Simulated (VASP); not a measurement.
A run of VASP 6.6.1:

Contents of INCAR:

```
PREC     = Accurate       # precision mode
ENCUT    = 520            # plane-wave cutoff, eV
EDIFF    = 1E-8           # SCF threshold, eV
ISMEAR   = -1             # smearing method
SIGMA    = 0.08           # smearing width, eV
LREAL    = False          # projectors in reciprocal space
LASPH    = True           # aspherical terms in the spheres
NELM     = 100            # most SCF steps
ALGO     = Normal         # electronic algorithm
ISIF     = 2              # what is computed and relaxed
LWAVE    = False          # write WAVECAR
LCHARG   = False          # write CHGCAR
GGA      = PE             # functional
LEFG     = True         
NBANDS   = 19             # bands
```

KPOINTS

```
regular mesh
0
Gamma
  9 9 9
```

The input POSCAR:

```
Cd
1.0
    0.0000000000      3.3947638117      3.3947638117
    3.3947638117      0.0000000000      3.3947638117
    3.3947638117      3.3947638117      0.0000000000
Cd
2
Direct
    0.0000000000      0.0000000000      0.0000000000
    0.2500000000      0.2500000000      0.2500000000
```

Potentials or basis: VASP PAW PBE potentials, release 64 (Cd).

Launch:

```bash
$ cat potpaw_PBE.64/Cd/POTCAR > POTCAR
$ mpirun -np 1 vasp_std > vasp.out
```

Hardware: 1 thread of Intel(R) Xeon(R) Platinum 8259CL CPU @ 2.50GHz (Skylake/Cascade Lake) (shared host).

Question: How long does it take, and how much memory?

Answer: Run time: 40 s on 1 thread of Intel(R) Xeon(R) Platinum 8259CL CPU @ 2.50GHz (Skylake/Cascade Lake), with other jobs on the host, peak memory 0.21 GiB. Counts: scf iterations 15, k points 35.
